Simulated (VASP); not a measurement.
# Y3NbO2 (P6/mmm) in VASP: a series of runs

The runs below take Y3NbO2 through single point, with PBE.

Program: VASP 6.6.1. These are calculated values, not measurements. Logs are shortened: lines on timing, memory, paths and dates and some standing lists are left out, and cuts for length are marked.

## Step 1: The cell of the first run

Symmetry: P6/mmm, No. 191, hexagonal system. The conventional cell has a = 6.552 Å, b = 6.552 Å, c = 2.947 Å, α = 90.00°, β = 90.00°, γ = 120.00°. Y (site symmetry mmm) has 4 O at 2.40 Å and 6 Y at 2.95 to 3.28 Å within 3.3 Å. Within 3.9 Å of Nb (site symmetry 6/mmm) lie 2 Nb at 2.95 Å and 12 Y at 3.59 Å and 6 O at 3.78 Å. O (site symmetry -6m2) has 6 Y at 2.40 Å and 2 O at 2.95 Å within 3.2 Å.

The cell was generated, and may not be a known phase.

## Step 2: Single point, PBE

File INCAR:

```
ALGO     = Normal         # electronic algorithm
EDIFF    = 1E-7           # SCF threshold, eV
ENCUT    = 520            # plane-wave cutoff, eV
GGA      = PE             # functional
ISIF     = 2              # what is computed and relaxed
ISMEAR   = 0              # smearing method
LASPH    = T              # aspherical terms in the spheres
LCHARG   = F              # write CHGCAR
LREAL    = F              # projectors in reciprocal space
LWAVE    = F              # write WAVECAR
NBANDS   = 38             # bands
NELM     = 60             # most SCF steps
PREC     = Accurate       # precision mode
SIGMA    = 0.1            # smearing width, eV
```

File KPOINTS:

```
k-points
0
Gamma
  6 6 12
```

File POSCAR:

```
Y3NbO2
1.0
    6.5517168834      0.0000000000      0.0000000000
   -3.2758584417      5.6739532594      0.0000000000
    0.0000000000      0.0000000000      2.9469472593
Y Nb O
3 1 2
Direct
    0.5000000000      0.0000000000      0.5000000000
    0.0000000000      0.5000000000      0.5000000000
    0.5000000000      0.5000000000      0.5000000000
    0.0000000000      0.0000000000      0.0000000000
    0.3333333333      0.6666666667      0.0000000000
    0.6666666667      0.3333333333      0.0000000000
```

Potentials or basis: VASP PAW PBE potentials, release 64 (Y_sv, Nb_sv, O).

Run with:

```sh
cat potpaw_PBE.64/Y_sv/POTCAR potpaw_PBE.64/Nb_sv/POTCAR potpaw_PBE.64/O/POTCAR > POTCAR
mpirun -np 1 vasp_std > vasp.out
```

OUTCAR:

```text
EDIFF = 1E-7
   ENCUT = 520
   GGA = PE
   ISIF = 2
   ISMEAR = 0
   LASPH = T
   LREAL = F
   NELM = 60
   PREC = Accurate

 ion  position               nearest neighbor table
   1  0.500  0.000  0.500-   5 2.40   6 2.40   5 2.40   6 2.40   2 3.28   3 3.28   3 3.28   2 3.28
                             4 3.59   4 3.59   4 3.59   4 3.59
   2  0.000  0.500  0.500-   5 2.40   6 2.40   5 2.40   6 2.40   1 3.28   1 3.28   3 3.28   3 3.28
                             4 3.59   4 3.59   4 3.59   4 3.59
   3  0.500  0.500  0.500-   5 2.40   6 2.40   5 2.40   6 2.40   1 3.28   1 3.28   2 3.28   2 3.28
                             4 3.59   4 3.59   4 3.59   4 3.59
   4  0.000  0.000  0.000-   2 3.59   3 3.59   2 3.59   3 3.59   2 3.59   2 3.59   3 3.59   3 3.59
                             1 3.59   1 3.59   1 3.59   1 3.59
   5  0.333  0.667  0.000-   1 2.40   1 2.40   2 2.40   2 2.40   3 2.40   3 2.40
   6  0.667  0.333  0.000-   1 2.40   1 2.40   2 2.40   2 2.40   3 2.40   3 2.40

  LATTYP: Found a hexagonal cell.
 ALAT       =     6.5517168834
 C/A-ratio  =     0.4497977113

  Lattice vectors:

 A1 = (   6.5517168834,   0.0000000000,   0.0000000000)
 A2 = (  -3.2758584417,   5.6739532594,   0.0000000000)
 A3 = (   0.0000000000,   0.0000000000,   2.9469472593)

Analysis of symmetry for initial positions (statically):
=====================================================================
 Subroutine PRICEL returns:
 Original cell was already a primitive cell.

 Routine SETGRP: Setting up the symmetry group for a
 hexagonal supercell.

 Subroutine GETGRP returns: Found 24 space group operations
 (whereof 24 operations were pure point group operations)
 out of a pool of 24 trial point group operations.

The static configuration has the point symmetry D_6h.

Analysis of symmetry for dynamics (positions and initial velocities):
=====================================================================
 Subroutine PRICEL returns:
 Original cell was already a primitive cell.

 Routine SETGRP: Setting up the symmetry group for a
 hexagonal supercell.

 Subroutine GETGRP returns: Found 24 space group operations
 (whereof 24 operations were pure point group operations)
 out of a pool of 24 trial point group operations.

The dynamic configuration has the point symmetry D_6h.

 Subroutine INISYM returns: Found 24 space group operations
 (whereof 24 operations are pure point group operations),
 and found     1 'primitive' translations

----------------------------------------------------------------------------------------

                                     Primitive cell

  volume of cell :     109.5502
[... 98 lines left out ...]
   LREAL  =      F    real-space projection
   EDIFFG = 0.1E-05   stopping-criterion for IOM
   NSW    =      0    number of steps for IOM
   IBRION =     -1    ionic relax: 0-MD 1-quasi-New 2-CG
   NFREE  =      0    steps in history (QN), initial steepest desc. (CG)
   ISIF   =      2    stress and relaxation
   ISYM   =      2    0-nonsym 1-usesym 2-fastsym
   POTIM  = 0.5000    time-step for ionic-motion
   TEBEG  =    0.0;   TEEND  =   0.0 temperature during run
   PSTRESS=    0.0 pullay stress
   NELECT =      58.0000    total number of electrons
   NUPDOWN=      -1.0000    fix difference up-down
   EMIN   =  10.00;   EMAX   =-10.00  energy-range for DOS
   EFERMI =   0.00;   METHOD = LEGACY
   ISMEAR =     0;   SIGMA  =   0.10  broadening in eV -4-tet -1-fermi 0-gaus
   EFERMI_NEDOS =   21; number of points for ismear=-14 and -15
   IALGO  =     38    algorithm
   IMIX   =      4    mixing-type and parameters
     AMIX     =   0.40;   BMIX     =  1.00
     AMIX_MAG =   1.60;   BMIX_MAG =  1.00
  volume/ion in A,a.u.               =      18.26       123.21
  Fermi-wavevector in a.u.,A,eV,Ry     =   1.324381  2.502718 23.864431  1.753986
  Thomas-Fermi vector in A             =   2.453920
   LORBIT       =      0    0 simple, 1 ext, 2 COOP (PROOUT), +10 PAW based schemes
   GGA     = PE    functional components
   LHFCALC =     F    Hartree Fock is set to
   AEXX    =    0.0000 exact exchange contribution
   IVDW    =     0    specifies the selected vdW correction
   LEPSILON=     F    determine dielectric tensor
   LRPA    =     F    only Hartree local field effects (RPA)
 non-spin polarized calculation
 Gauss-broadening in eV      SIGMA  =   0.10
  energy-cutoff  :      520.00
  volume of cell :      109.55
 maximum number of plane-waves:      2987
 NGX is ok and might be reduce to    50

 number of electron      57.9999995 magnetization

 Free energy of the ion-electron system (eV)
  ---------------------------------------------------
  ext. energy  EPLUGINS =         0.00000000
  ---------------------------------------------------
  free energy    TOTEN  =       -48.09016699 eV

  energy without entropy =      -48.05108188  energy(sigma->0) =      -48.07062444

 E-fermi :   5.7991     XC(G=0): -10.9073

 val. band max:        5.7761396471   @ k =   0.1667   0.1667   0.2500
 cond. band min:       5.8120776911   @ k =   0.0000   0.0000   0.0000
 fundamental gap:      0.0359380440
 Fermi energy:         5.7991382653

 k-point     1 :       0.0000    0.0000    0.0000
  band No.  band energies     occupation
      1     -48.8394      2.00000
      2     -36.9894      2.00000
      3     -36.8740      2.00000
      4     -36.8740      2.00000
      5     -24.8650      2.00000
      6     -24.8650      2.00000
[... 973 lines left out ...]
     37       9.0466      0.00000
     38       9.5967      0.00000

 [... further k-points ...]
[... 5 lines left out ...]
  --------------------------------------------------------------------------------------
  -------------------------------------------------------------------------------------
  Total       -0.0677459     -0.0677459     -0.0181222      0.0000000      0.0000000      0.0000000
  in kB       -0.9907874     -0.9907874     -0.2650382      0.0000000      0.0000000      0.0000000
  external PRESSURE =      -0.7488710 kB  Pullay stress =       0.0000000 kB

 VOLUME and BASIS-vectors are now :
 -----------------------------------------------------------------------------
  energy-cutoff  :      520.00
  volume of cell :      109.55
      direct lattice vectors                 reciprocal lattice vectors
     6.551716883  0.000000000  0.000000000     0.152631748  0.088121981  0.000000000
    -3.275858442  5.673953259  0.000000000     0.000000000  0.176243962  0.000000000
     0.000000000  0.000000000  2.946947259     0.000000000  0.000000000  0.339334203

 POSITION                                       TOTAL-FORCE (eV/Angst)
 -----------------------------------------------------------------------------------
      3.27586      0.00000      1.47347        -0.000000      0.000000     -0.000000
     -1.63793      2.83698      1.47347        -0.000000      0.000000     -0.000000
      1.63793      2.83698      1.47347        -0.000000      0.000000     -0.000000
      0.00000      0.00000      0.00000        -0.000000      0.000000     -0.000000
     -0.00000      3.78264      0.00000         0.000000     -0.000000      0.000000
      3.27586      1.89132      0.00000        -0.000000      0.000000     -0.000000
 -----------------------------------------------------------------------------------
    total drift:                               -0.000000     -0.000000     -0.000000

  FREE ENERGIE OF THE ION-ELECTRON SYSTEM (eV)
  ---------------------------------------------------
  free  energy   TOTEN  =       -48.0901669926 eV

  energy  without entropy=      -48.0510818787  energy(sigma->0) =      -48.07062444
```

OSZICAR:

```text
N       E                     dE             d eps       ncg     rms          rms(c)
DAV:   1     0.453174980491E+03    0.45317E+03   -0.30426E+04  3724   0.153E+03
DAV:   2    -0.957946219755E+01   -0.46275E+03   -0.44831E+03  4556   0.455E+02
DAV:   3    -0.514009729520E+02   -0.41822E+02   -0.41055E+02  5940   0.107E+02
DAV:   4    -0.542294543277E+02   -0.28285E+01   -0.28097E+01  5724   0.254E+01
DAV:   5    -0.543515046347E+02   -0.12205E+00   -0.12174E+00  5416   0.490E+00    0.462E+01
DAV:   6    -0.484498749330E+02    0.59016E+01   -0.36885E+01  5070   0.272E+01    0.385E+01
DAV:   7    -0.490438068681E+02   -0.59393E+00   -0.19949E+01  5360   0.129E+01    0.284E+01
DAV:   8    -0.489364389607E+02    0.10737E+00   -0.18545E+01  5090   0.920E+00    0.950E+00
DAV:   9    -0.480983397802E+02    0.83810E+00   -0.58128E+00  5434   0.545E+00    0.225E+00
DAV:  10    -0.480913026950E+02    0.70371E-02   -0.19801E-01  5496   0.167E+00    0.105E+00
DAV:  11    -0.480907651995E+02    0.53750E-03   -0.28367E-02  5292   0.874E-01    0.659E-01
DAV:  12    -0.480902051159E+02    0.56008E-03   -0.43582E-03  5128   0.321E-01    0.938E-02
DAV:  13    -0.480901709620E+02    0.34154E-04   -0.51472E-04  5282   0.126E-01    0.288E-02
DAV:  14    -0.480901678435E+02    0.31185E-05   -0.47630E-05  5178   0.372E-02    0.749E-03
DAV:  15    -0.480901671436E+02    0.69989E-06   -0.39449E-06  5458   0.100E-02    0.638E-03
DAV:  16    -0.480901673894E+02   -0.24585E-06   -0.70013E-07  4682   0.456E-03    0.489E-03
DAV:  17    -0.480901670409E+02    0.34857E-06   -0.20190E-07  3128   0.256E-03    0.819E-04
DAV:  18    -0.480901669926E+02    0.48285E-07   -0.39486E-08  2690   0.123E-03
   1 F= -.48090167E+02 E0= -.48070624E+02  d E =-.390851E-01
```

Wall time 2.4 min (1 thread of Intel Xeon 6975P-C (Granite Rapids), shared host); peak memory 0.36 GiB.

Results:

```yaml
Free_energy: -48.0902 eV
Pressure: -0.1 GPa
Band_gap_on_the_k_mesh: zero (bands 29 and 30 overlap by 1.01 eV)
```

Levels at points of the mesh, in eV from the Fermi level:
```tsv
k point	band 27	band 28	band 29	band 30	band 31	band 32
(0.00, 0.00, 0.00)	-1.08	-1.08	-0.63	0.01	0.01	1.24
(0.50, 0.00, 0.00)	-1.11	-0.73	-0.47	-0.22	-0.12	0.41
(0.00, 0.00, 0.50)	-0.50	-0.28	-0.28	0.23	0.55	0.55
(0.50, 0.00, 0.50)	-1.15	-0.23	0.36	0.77	0.78	1.37
```

## Step 3: Single point, PBE, collinear spin

File INCAR:

```
SYSTEM = Y3NbO2
ALGO = Normal
EDIFF = 1E-6
ENCUT = 520
GGA = PE
ISIF = 2
ISMEAR = 0
ISPIN = 2
LASPH = .True.
LCHARG = .False.
LMAXMIX = 4
LORBIT = 11
LREAL = .False.
LWAVE = .False.
MAGMOM = 0 0 0 1.2 0 0
NBANDS = 42
NELM = 150
PREC = Accurate
SIGMA = 0.1
```

File KPOINTS:

```
k-points
0
Gamma
  3 3 6
  0 0 0
```

Changes to POSCAR since step 2:

```diff
@@ -2,5 +2,5 @@
 1.0
-    6.5517168834      0.0000000000      0.0000000000
-   -3.2758584417      5.6739532594      0.0000000000
-    0.0000000000      0.0000000000      2.9469472593
+    6.5431749302      0.0000000000      0.0000000000
+   -3.2715874651      5.6665557110      0.0000000000
+    0.0000000000      0.0000000000      2.9560324811
 Y Nb O
```

Potentials or basis: VASP PAW PBE potentials, release 64 (Y_sv, Nb_sv, O).

Run with:

```sh
cat potpaw_PBE.64/Y_sv/POTCAR potpaw_PBE.64/Nb_sv/POTCAR potpaw_PBE.64/O/POTCAR > POTCAR
mpirun -np 1 vasp_std > vasp.out
```

Wall time 2.4 min (1 thread of Intel Xeon 6975P-C (Granite Rapids), shared host); peak memory 0.33 GiB.

Results (log left out):

```yaml
Free_energy: -48.1183 eV
Pressure: -0.2 GPa
Net_moment: 0.19 μB per cell
Site_moments: Y -0.00; Nb +0.11; O +0.00 μB
Valence_electrons_inside_the_program's_atomic_spheres: Y 9.79; Nb 10.54; O 5.03
```

Stress tensor (GPa, compression positive):
```
-0.25  0.00  0.00
 0.00 -0.25  0.00
 0.00  0.00 -0.08
```

Levels at points of the mesh, in eV from the Fermi level:
Spin up:
| k point | band 26 | band 27 | band 28 | band 29 | band 30 | band 31 | band 32 | band 33 |
| --- | --- | --- | --- | --- | --- | --- | --- | --- |
| (0.00, 0.00, 0.00) | -1.60 | -1.12 | -1.12 | -0.62 | -0.02 | -0.02 | 1.21 | 1.21 |
| (0.00, 0.00, 0.50) | -0.90 | -0.54 | -0.33 | -0.33 | 0.15 | 0.49 | 0.49 | 1.00 |
Spin down:
```
           k point  band 27  band 28  band 29  band 30  band 31  band 32
(0.00, 0.00, 0.00)    -1.07    -1.07    -0.58    -0.01    -0.01     1.26
(0.00, 0.00, 0.50)    -0.53    -0.29    -0.29     0.27     0.48     0.48
```

Caveat: the k points lie up to 0.37 Å⁻¹ apart.

## Step 4: Single point, PBE, collinear spin

This run uses another cell than the first one, of 16.98 Å³/atom.

File INCAR:

```
PREC = Accurate ; ENCUT = 520
EDIFF = 1E-7 ; ISMEAR = 0
SIGMA = 0.1 ; LREAL = False
LASPH = True ; NELM = 150
ALGO = Normal ; ISIF = 2
LWAVE = False ; LCHARG = False
ISPIN = 2 ; MAGMOM = -0.03 -0.03 -0.03 2.26 0.1 0.1
LORBIT = 11 ; LMAXMIX = 4
GGA = PE ; NBANDS = 42
```

File KPOINTS:

```
regular mesh
0
Gamma
  6 6 4
```

File POSCAR:

```
Y3NbO2
1.0
    5.5795858800      0.0000000000      0.0000000000
   -2.7897929400      4.8320631200      0.0000000000
    0.0000000000      0.0000000000      3.7782040800
Y Nb O
3 1 2
Direct
    0.5000000000      0.0000000000      0.5000000000
    0.0000000000      0.5000000000      0.5000000000
    0.5000000000      0.5000000000      0.5000000000
    0.0000000000      0.0000000000      0.0000000000
    0.3333333300      0.6666666700      0.0000000000
    0.6666666700      0.3333333300      0.0000000000
```

Run with:

```sh
cat potpaw_PBE.64/Y_sv/POTCAR potpaw_PBE.64/Nb_sv/POTCAR potpaw_PBE.64/O/POTCAR > POTCAR
mpirun -np 1 vasp_std > vasp.out
```

Run time: 3.2 min. Hardware: 1 thread of Intel Xeon 6975P-C (Granite Rapids), shared host; peak memory 0.35 GiB.

Results (log left out):

```yaml
Free_energy: -43.1995 eV
Pressure: 8.6 GPa
Net_moment: 2.85 μB per cell
Site_moments: Y -0.04; Nb +1.79; O +0.09 μB
Valence_electrons_inside_the_program's_atomic_spheres: Y 10.08; Nb 10.66; O 4.96
```

Stress tensor (GPa, compression positive):
```
 24.00   0.00   0.00
  0.00  24.00   0.00
  0.00   0.00 -22.17
```

Levels at points of the mesh, in eV from the Fermi level:
Spin up:
```csv
k point,band 28,band 29,band 30,band 31,band 32,band 33
"(0.00, 0.00, 0.00)",-1.08,-0.90,-0.90,-0.77,0.60,0.60
"(0.50, 0.00, 0.00)",-0.78,-0.55,-0.24,0.14,0.26,1.13
"(0.00, 0.00, 0.50)",-0.80,-0.54,-0.54,0.00,0.17,0.17
"(0.50, 0.00, 0.50)",-0.57,-0.54,-0.38,0.10,1.31,1.87
```
Spin down:
```tsv
k point	band 24	band 25	band 26	band 27	band 28	band 29	band 30	band 31
(0.00, 0.00, 0.00)	-3.85	-3.85	-2.43	-0.74	-0.74	-0.16	-0.16	0.44
(0.50, 0.00, 0.00)	-3.87	-2.21	-1.04	-0.63	0.55	0.59	1.27	1.37
(0.00, 0.00, 0.50)	-4.15	-2.24	-0.77	-0.77	-0.15	0.36	0.36	0.79
(0.50, 0.00, 0.50)	-4.34	-1.86	-0.53	-0.25	-0.02	-0.01	0.96	1.22
```

Caveat: the k points lie up to 0.42 Å⁻¹ apart.

## Step 5: Single point, PBE, collinear spin

This run uses another cell than the first one, of 18.39 Å³/atom.

File INCAR:

```
SYSTEM = Y3NbO2
PREC = Accurate
ENCUT = 520
EDIFF = 1E-6
ISMEAR = 0
SIGMA = 0.1
LREAL = .False.
LASPH = .True.
NELM = 150
ALGO = Normal
ISIF = 2
LWAVE = .False.
LCHARG = .False.
ISPIN = 2
MAGMOM = 0.01 0.01 0.01 1.2 0.03 0.03
LORBIT = 11
LMAXMIX = 4
GGA = PE
NBANDS = 42
```

File KPOINTS:

```
regular mesh
0
Gamma
  6 6 4
  0 0 0
```

File POSCAR:

```
Y3NbO2
1.0
    6.5796859102      0.0000000000      0.0000000000
   -3.2898429551      5.6981751471      0.0000000000
    0.0000000000      0.0000000000      2.9423973656
Y Nb O
3 1 2
Direct
    0.5000000000      0.0000000000      0.5000000000
    0.0000000000      0.5000000000      0.5000000000
    0.5000000000      0.5000000000      0.5000000000
    0.0000000000      0.0000000000      0.0000000000
    0.3333333333      0.6666666667      0.0000000000
    0.6666666667      0.3333333333      0.0000000000
```

Run with:

```sh
cat potpaw_PBE.64/Y_sv/POTCAR potpaw_PBE.64/Nb_sv/POTCAR potpaw_PBE.64/O/POTCAR > POTCAR
mpirun -np 1 vasp_std > vasp.out
```

Run time: 2.9 min. Hardware: 1 thread of Intel Xeon 6975P-C (Granite Rapids), shared host; peak memory 0.38 GiB.

The run converged. Its results:

* Free energy: -48.1748 eV
* Pressure: -0.1 GPa
* Net moment: 1.93 μB per cell
* Site moments: Y +0.05; Nb +1.04; O +0.02 μB
* Valence electrons inside the program's atomic spheres: Y 9.79; Nb 10.53; O 5.02

Levels at points of the mesh, in eV from the Fermi level:
Spin up:
```tsv
k point	band 26	band 27	band 28	band 29	band 30	band 31	band 32	band 33	band 34	band 35
(0.00, 0.00, 0.00)	-1.97	-1.44	-1.44	-0.88	-0.17	-0.17	0.88	0.88	2.23	2.23
(0.50, 0.00, 0.00)	-1.86	-1.59	-0.98	-0.81	-0.64	-0.47	0.19	0.40	1.74	2.32
(0.00, 0.00, 0.50)	-1.28	-0.67	-0.52	-0.52	-0.31	0.43	0.43	0.50	0.50	1.53
(0.50, 0.00, 0.50)	-1.61	-1.49	-0.66	0.12	0.17	0.58	1.30	2.29	2.75	2.93
```
Spin down:
```csv
k point,band 24,band 25,band 26,band 27,band 28,band 29,band 30,band 31,band 32,band 33
"(0.00, 0.00, 0.00)",-4.02,-3.92,-1.39,-0.96,-0.96,-0.25,0.03,0.03,1.33,1.33
"(0.50, 0.00, 0.00)",-4.32,-2.82,-1.55,-0.79,-0.78,-0.22,-0.06,0.15,0.48,0.53
"(0.00, 0.00, 0.50)",-4.48,-0.69,-0.69,-0.45,-0.25,-0.25,0.49,0.49,0.61,1.49
"(0.50, 0.00, 0.50)",-4.76,-1.63,-1.09,-0.98,-0.03,0.39,0.85,1.15,1.31,2.29
```

Caveat: the k points lie up to 0.53 Å⁻¹ apart.

## Step 6: Summary

```csv
spin,cell,k mesh,gap on the mesh (eV),pressure (GPa),moment (μB)
off,"a = 6.552, b = 6.552, c = 2.947 Å, angles 90.0, 90.0, 120.0°, 6 atoms",6 × 6 × 12,none,-0.1,-
collinear,"a = 6.543, b = 6.543, c = 2.956 Å, angles 90.0, 90.0, 120.0°, 6 atoms",3 × 3 × 6,none,-0.2,0.19
collinear,"a = 5.580, b = 5.580, c = 3.778 Å, angles 90.0, 90.0, 120.0°, 6 atoms",6 × 6 × 4,none,8.6,2.85
collinear,"a = 6.580, b = 6.580, c = 2.942 Å, angles 90.0, 90.0, 120.0°, 6 atoms",6 × 6 × 4,none,-0.1,1.93
```

Alike in all rows: task single point; level PBE; potentials or basis VASP PAW PBE potentials, release 64 (Y_sv, Nb_sv, O); cutoff (eV) 520; smearing gaussian 0.1 eV.

Caveats: some runs use coarse meshes.

Absolute energies hang on the potentials; compare differences alone.

The gap in the log of VASP goes by the Fermi energy; the results here count the filled bands.